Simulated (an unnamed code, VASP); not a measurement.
## GaAs in VASP and in the unnamed code

```
Ga As
1.0
     0.00000    2.83309    2.83309
     2.83309    0.00000    2.83309
     2.83309    2.83309    0.00000
Ga As
1 1
Direct
  0.00000 0.00000 0.00000
  0.25000 0.25000 0.25000
```

Alike in both runs: task single point; functional r2SCAN; k mesh 8 × 8 × 8; occupations fermi-dirac, width 0.02 eV; non-collinear spin, spin-orbit coupling.

```csv
,VASP,unnamed code
version,VASP 6.6.1,unnamed code
potentials or method,"VASP PAW PBE potentials, release 64 (Ga_d, As)","plane waves, PAW"
plane-wave cutoff (eV),520,500
valence electrons in the cell,18,28
```

```tsv
	VASP	unnamed code	unnamed code less VASP
pressure (GPa)	0.1	0.0	-0.10
```

VASP's potentials were made for PBE, not for r2SCAN. VASP's potentials hold 18 valence electrons a cell and the unnamed code's 28, so a difference there can come from the potentials and not from the codes.

Time and hardware:

|  | VASP | unnamed code |
| --- | --- | --- |
| wall time | not given | 4.8 s |
| run on | 1 core | 2 threads |
| processor | Intel Xeon 8259CL | AMD EPYC 7R13 (Zen 3) |
| GPUs | none | 1 NVIDIA H100 GPU |
| launch command | `mpirun -np 1 vasp_ncl > vasp.out` | not recorded |

Each time is that of a single run on a shared host, so it is rough. A time includes anything else that the run computed. The unnamed code was a development build. These times show the scale of the cost.
